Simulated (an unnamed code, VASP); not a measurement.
# MgSe: VASP beside the unnamed code

```xyz
2
Lattice="0.0000 2.9207 2.9207 2.9207 0.0000 2.9207 2.9207 2.9207 0.0000" Properties=species:S:1:pos:R:3 pbc="T T T"
Mg    0.0000    0.0000    0.0000
Se    4.3810    4.3810    4.3810
```

Alike in both runs: task single point; functional PBEsol; k mesh 6 × 6 × 6; occupations gaussian, width 0.1 eV; no spin polarisation.

|  | VASP | unnamed code |
| --- | --- | --- |
| version | VASP 6.6.1 | unnamed code |
| potentials or method | VASP PAW PBE potentials, release 64 (Mg, Se), cutoff 600 eV | scalar-relativistic, plane waves, PAW |
| valence electrons in the cell | 8 | 26 |

|  | VASP | unnamed code | unnamed code less VASP |
| --- | --- | --- | --- |
| gap on the k mesh at the Fermi level (eV) | 2.73 | 2.73 | -0.005 |
| least direct gap on the mesh (eV) | 2.73 | 2.73 | -0.005 |
| pressure (GPa) | 2.6 | 2.6 | -0.03 |

VASP's potentials were made for PBE, not for PBEsol. VASP's potentials hold 8 valence electrons a cell and the unnamed code's 26, so a difference there can come from the potentials and not from the codes.

Time and hardware:

|  | VASP | unnamed code |
| --- | --- | --- |
| wall time | not given | 1.2 s |
| run on | 1 core | 1 thread |
| processor | AMD EPYC 7R43 (Zen 3) | Arm Neoverse V2 |
| launch command | `mpirun -np 1 vasp_std > vasp.out` | `dft run input.yaml --threads 1 --pin off --max-ram 2560MiB --backend cpu --events-out ev --progress --plain --runs-dir out` |

Each run was timed once on a shared host, so it is rough. A run may also have computed things that aren't shown. The unnamed code was a development build.
